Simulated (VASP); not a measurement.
# Bi2Te3 in VASP: single point with PBE

Aim: the single point of Bi2Te3 with PBE.

Program: VASP 6.6.1. These are calculated values, not measurements. Logs are shortened: lines on timing, memory, paths and dates and some standing lists are left out, and cuts for length are marked.

### 1 The cell of the first run

The cell holds a slab with vacuum, 15 atoms: a = 4.469 Å, b = 10.189 Å, c = 25.494 Å, α = 90.00°, β = 90.00°, γ = 90.00°.

### 2 Single point, PBE

File INCAR:

```
PREC = Accurate ; ENCUT = 520
EDIFF = 1E-7 ; ISMEAR = 0
SIGMA = 0.1 ; LREAL = Auto
LASPH = T ; NELM = 60
ALGO = Fast ; ISIF = 2
LWAVE = F ; LCHARG = F
LDIPOL = T ; IDIPOL = 3
DIPOL = 0.5 0.5 0.500 ; GGA = PE
NBANDS = 85
```

File KPOINTS:

```
regular mesh
0
Gamma
  8 4 1
```

File POSCAR:

```
Bi2Te3
1.0
    4.4688135297      0.0000000000      0.0000000000
    0.0000000000     10.1887468057      0.0000000000
    0.0000000000      0.0000000000     25.4936647246
Te Bi
9 6
Direct
    0.5000000000      0.7948022205      0.2941907364
    0.0000000000      0.5716024578      0.3231479438
    0.5000000000      0.9218119227      0.4120918405
    0.0000000000      0.6986159844      0.4410494479
    0.5000000000      0.4754162216      0.4700066553
    0.0000000000      0.8256256865      0.5589505521
    0.5000000000      0.6024297482      0.5879081595
    0.0000000000      0.3792299854      0.6168653668
    0.5000000000      0.7294394503      0.7058092636
    0.5000000000      0.3694329066      0.3543052077
    0.0000000000      0.1239824719      0.3809346810
    0.0000000000      0.2732466705      0.5011639192
    0.5000000000      0.0277962357      0.5277933925
    0.5000000000      0.1770604343      0.6480226307
    0.0000000000      0.9316099995      0.6746521040
```

Potentials or basis: VASP PAW PBE potentials, release 64 (Te, Bi_d).

Run with:

```
cat potpaw_PBE.64/Te/POTCAR potpaw_PBE.64/Bi_d/POTCAR > POTCAR
mpirun -np 1 vasp_std > vasp.out
```

OUTCAR:

```text
PREC = Accurate
   ENCUT = 520
   EDIFF = 1E-7
   ISMEAR = 0
   LREAL = Auto
   LASPH = T
   NELM = 60
   ISIF = 2
   GGA = PE

 ion  position               nearest neighbor table
   1  0.500  0.795  0.294-   3 3.27   2 3.27   2 3.27
   2  0.000  0.572  0.323-  10 3.14  10 3.14   4 3.27   1 3.27   1 3.27
   3  0.500  0.922  0.412-  11 3.14  11 3.14  13 3.14   4 3.27   4 3.27   1 3.27
   4  0.000  0.699  0.441-   3 3.27   3 3.27   6 3.27   2 3.27   5 3.27   5 3.27
   5  0.500  0.475  0.470-  12 3.14  12 3.14  10 3.14   7 3.27   4 3.27   4 3.27
   6  0.000  0.826  0.559-  15 3.14  13 3.14  13 3.14   7 3.27   7 3.27   4 3.27
   7  0.500  0.602  0.588-   9 3.27   6 3.27   6 3.27   5 3.27   8 3.27   8 3.27
   8  0.000  0.379  0.617-  14 3.14  14 3.14  12 3.14   7 3.27   7 3.27
   9  0.500  0.729  0.706-  15 3.14  15 3.14   7 3.27
  10  0.500  0.369  0.354-   2 3.14   2 3.14   5 3.14  11 3.42  11 3.42
  11  0.000  0.124  0.381-   3 3.14   3 3.14  10 3.42  10 3.42  12 3.42
  12  0.000  0.273  0.501-   5 3.14   5 3.14   8 3.14  13 3.42  13 3.42  11 3.42
  13  0.500  0.028  0.528-   6 3.14   6 3.14   3 3.14  12 3.42  12 3.42  14 3.42
  14  0.500  0.177  0.648-   8 3.14   8 3.14  15 3.42  15 3.42  13 3.42
  15  0.000  0.932  0.675-   6 3.14   9 3.14   9 3.14  14 3.42  14 3.42

  LATTYP: Found a simple orthorhombic cell.
 ALAT       =     4.4688135297
 B/A-ratio  =     2.2799668722
 C/A-ratio  =     5.7047949204

  Lattice vectors:

 A1 = (   4.4688135297,   0.0000000000,   0.0000000000)
 A2 = (   0.0000000000,  10.1887468057,   0.0000000000)
 A3 = (   0.0000000000,   0.0000000000,  25.4936647246)

Analysis of symmetry for initial positions (statically):
=====================================================================
 Subroutine PRICEL returns:
 Original cell was already a primitive cell.

 Routine SETGRP: Setting up the symmetry group for a
 simple orthorhombic supercell.

 Subroutine GETGRP returns: Found  2 space group operations
 (whereof  2 operations were pure point group operations)
 out of a pool of  8 trial point group operations.

The static configuration has the point symmetry C_1h.

Analysis of symmetry for dynamics (positions and initial velocities):
=====================================================================
 Subroutine PRICEL returns:
 Original cell was already a primitive cell.

 Routine SETGRP: Setting up the symmetry group for a
 simple orthorhombic supercell.

[... 144 lines left out ...]
   LORBIT       =      0    0 simple, 1 ext, 2 COOP (PROOUT), +10 PAW based schemes
   GGA     = PE    functional components
   LHFCALC =     F    Hartree Fock is set to
   AEXX    =    0.0000 exact exchange contribution
   IVDW    =     0    specifies the selected vdW correction
   LEPSILON=     F    determine dielectric tensor
   LRPA    =     F    only Hartree local field effects (RPA)
 non-spin polarized calculation
 RMM-DIIS sequential band-by-band and
 Gauss-broadening in eV      SIGMA  =   0.10
  energy-cutoff  :      520.00
  volume of cell :     1160.77
 maximum number of plane-waves:     31326
 NGX is ok and might be reduce to    36

 dipolmoment           0.000000      0.000000      0.075092 electrons x Angstroem

 number of electron     144.0000001 magnetization

 dipolmoment           0.000000      0.000000     -0.110223 electrons x Angstroem

 Free energy of the ion-electron system (eV)
  ---------------------------------------------------
  ext. energy  EPLUGINS =         0.00000000
  ---------------------------------------------------
  free energy    TOTEN  =       -49.74750903 eV

  energy without entropy =      -49.70543713  energy(sigma->0) =      -49.72647308

 E-fermi :   0.1501     XC(G=0):  -4.7073

 val. band max:        0.1497911992   @ k =   0.5000   0.2500   0.0000
 cond. band min:       0.1516245468   @ k =   0.5000   0.0000   0.0000
 fundamental gap:      0.0018333477
 Fermi energy:         0.1500881231

 k-point     1 :       0.0000    0.0000    0.0000
  band No.  band energies     occupation
      1     -22.9776      2.00000
      2     -22.9677      2.00000
      3     -22.9167      2.00000
      4     -22.9143      2.00000
      5     -22.9081      2.00000
      6     -22.8104      2.00000
[... 1294 lines left out ...]
     83       2.3379      0.00000
     84       2.5118      0.00000
 [bands above 84 left out]

------------------------ aborting loop because EDIFF is reached ----------------------------------------

 vacuum level on the upper side and lower side of the slab       (xc-potential included)        -0.266         0.159

  FORCE on cell =-STRESS in cart. coord.  units (eV):
  Direction    XX          YY          ZZ          XY          YZ          ZX
  --------------------------------------------------------------------------------------
  -------------------------------------------------------------------------------------
  Total       -4.1543530     -5.3664502     -7.9991197      0.0000000     -2.2015282      0.0000000
  in kB       -5.7341455     -7.4071718    -11.0409770      0.0000000     -3.0387122      0.0000000
  external PRESSURE =      -8.0607647 kB  Pullay stress =       0.0000000 kB

 VOLUME and BASIS-vectors are now :
 -----------------------------------------------------------------------------
  energy-cutoff  :      520.00
  volume of cell :     1160.77
      direct lattice vectors                 reciprocal lattice vectors
     4.468813530  0.000000000  0.000000000     0.223773043  0.000000000  0.000000000
     0.000000000 10.188746806  0.000000000     0.000000000  0.098147497  0.000000000
     0.000000000  0.000000000 25.493664725     0.000000000  0.000000000  0.039225432

 POSITION                                       TOTAL-FORCE (eV/Angst)
 -----------------------------------------------------------------------------------
      2.23441      8.09804      7.50000         0.000000     -0.244142      0.622338
      0.00000      5.82391      8.23823         0.000000      0.418714      0.271624
      2.23441      9.39211     10.50573         0.000000     -0.037424     -0.903697
      0.00000      7.11802     11.24397         0.000000     -0.230851      0.141591
      2.23441      4.84390     11.98219         0.000000      0.045817     -0.155423
      0.00000      8.41209     14.24970         0.000000      0.118030     -0.029262
      2.23441      6.13800     14.98793         0.000000     -0.223042      0.454669
      0.00000      3.86388     15.72616         0.000000     -0.082726      0.274595
      2.23441      7.43207     17.99366         0.000000      0.419587     -0.786953
      2.23441      3.76406      9.03254         0.000000      0.140210      0.183214
      0.00000      1.26323      9.71142         0.000000      0.237100      0.374706
      0.00000      2.78404     12.77650         0.000000     -0.353961     -0.629815
      2.23441      0.28321     13.45539         0.000000      0.375118      0.643313
      2.23441      1.80402     16.52047         0.000000     -0.022778     -0.497022
      0.00000      9.49194     17.19935         0.000000     -0.559653      0.036122
 -----------------------------------------------------------------------------------
    total drift:                                0.000000      0.025384      0.016890

  FREE ENERGIE OF THE ION-ELECTRON SYSTEM (eV)
  ---------------------------------------------------
  free  energy   TOTEN  =       -49.7475090272 eV

  energy  without entropy=      -49.7054371279  energy(sigma->0) =      -49.72647308

 vacuum level on the upper side and lower side of the slab         4.474         4.910
```

OSZICAR:

```text
N       E                     dE             d eps       ncg     rms          rms(c)
DAV:   1     0.128826474237E+04    0.12883E+04   -0.60236E+04  3086   0.138E+03
DAV:   2     0.809192217962E+02   -0.12073E+04   -0.11841E+04  3074   0.323E+02
DAV:   3    -0.440484242314E+02   -0.12497E+03   -0.12263E+03  3092   0.127E+02
[... 26 lines left out ...]
RMM:  30    -0.497475083317E+02   -0.88101E-06   -0.37843E-08  1416   0.641E-04    0.116E-04
RMM:  31    -0.497475086830E+02   -0.35126E-06   -0.30745E-08  1158   0.581E-04    0.781E-05
RMM:  32    -0.497475088552E+02   -0.17223E-06   -0.28596E-08  1006   0.567E-04    0.412E-05
RMM:  33    -0.497475089750E+02   -0.11985E-06   -0.25115E-08   898   0.543E-04    0.833E-05
RMM:  34    -0.497475090272E+02   -0.52189E-07   -0.22228E-08   817   0.492E-04
   1 F= -.49747509E+02 E0= -.49726473E+02  d E =-.420719E-01
```

It took 2.2 h on 1 thread of Oxide Virtual Turin-like, shared host; peak memory 1.6 GiB.

Results:

- Free energy: -49.7475 eV
- Largest force: 0.904 eV/Å
- Band gap on the k mesh: zero (bands 72 and 73 overlap by 0.08 eV)

Forces in eV/Å, atoms in the order of the input:
```
Te   0.000 -0.244  0.622
Te   0.000  0.419  0.272
Te   0.000 -0.037 -0.904
Te   0.000 -0.231  0.142
Te   0.000  0.046 -0.155
Te   0.000  0.118 -0.029
Te   0.000 -0.223  0.455
Te   0.000 -0.083  0.275
Te   0.000  0.420 -0.787
Bi   0.000  0.140  0.183
Bi   0.000  0.237  0.375
Bi   0.000 -0.354 -0.630
Bi   0.000  0.375  0.643
Bi   0.000 -0.023 -0.497
Bi   0.000 -0.560  0.036
```

Caveat: spin-orbit coupling is left out, which moves the levels of the heavy elements.
